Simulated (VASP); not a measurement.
Write the native input for VASP 6.6.1 that does the following.

```yaml
Task: single point
Functional: PBE
Potentials_or_basis: VASP PAW PBE potentials, release 64 (Se, Sn_d, Zr_sv)
Cutoff: 400 eV
k_mesh: 12 × 12 × 1
Occupations: gaussian, width 0.04 eV
Spin: no spin polarisation
Dipole_correction: yes
Further_INCAR_settings: ALGO = Normal; EDIFF = 1e-06; NBANDS = 34; NELMDL = -8
```

The structure of ZrSnSe4 (an interface model) lies in POSCAR:

```
ZrSnSe4
1.0
    3.7916620937      0.0000000000      0.0000000000
   -1.8958310468      3.2836756957      0.0000000000
    0.0000000000      0.0000000000     24.5400000000
Se Sn Zr
4 1 1
Direct
    0.3333333333      0.6666666667      0.3077773350
    0.6666666667      0.3333333333      0.4388930679
    0.0000000000      0.0000000000      0.5628151377
    0.3333333333      0.6666666667      0.6912873477
    0.0000000000      0.0000000000      0.3732934525
    0.6666666667      0.3333333333      0.6271561531
```

One way to write it, as run:

INCAR

```
SYSTEM = ZrSnSe4
ALGO = Normal
DIPOL = 0.5 0.5 0.500
EDIFF = 1E-6
ENCUT = 400
GGA = PE
GGA_COMPAT = .FALSE.
IDIPOL = 3
ISIF = 2
ISMEAR = 0
LASPH = .TRUE.
LCHARG = .FALSE.
LDIPOL = .TRUE.
LREAL = .FALSE.
LWAVE = .FALSE.
NBANDS = 34
NELM = 120
NELMDL = -8
PREC = Accurate
SIGMA = 0.04
```

KPOINTS

```
k-points
0
G
  12 12 1
  0 0 0
```

Potentials or basis: VASP PAW PBE potentials, release 64 (Se, Sn_d, Zr_sv).

Command:

```console
$ cat potpaw_PBE.64/Se/POTCAR potpaw_PBE.64/Sn_d/POTCAR potpaw_PBE.64/Zr_sv/POTCAR > POTCAR
$ mpirun -np 1 vasp_std > vasp.out
```

It gave:

```yaml
Largest_force: 0.127 eV/Å
Band_gap_on_the_k_mesh: 0.38 eV (least direct gap 0.94 eV)
```

Caveat: semilocal functionals underestimate gaps, and a narrow one can read as zero; spin-orbit coupling is left out, which moves the levels of the heavy elements.

Run time: 5.2 min on 1 thread of Intel(R) Xeon(R) Processor (Emerald Rapids), on a shared host, peak memory 0.42 GiB.
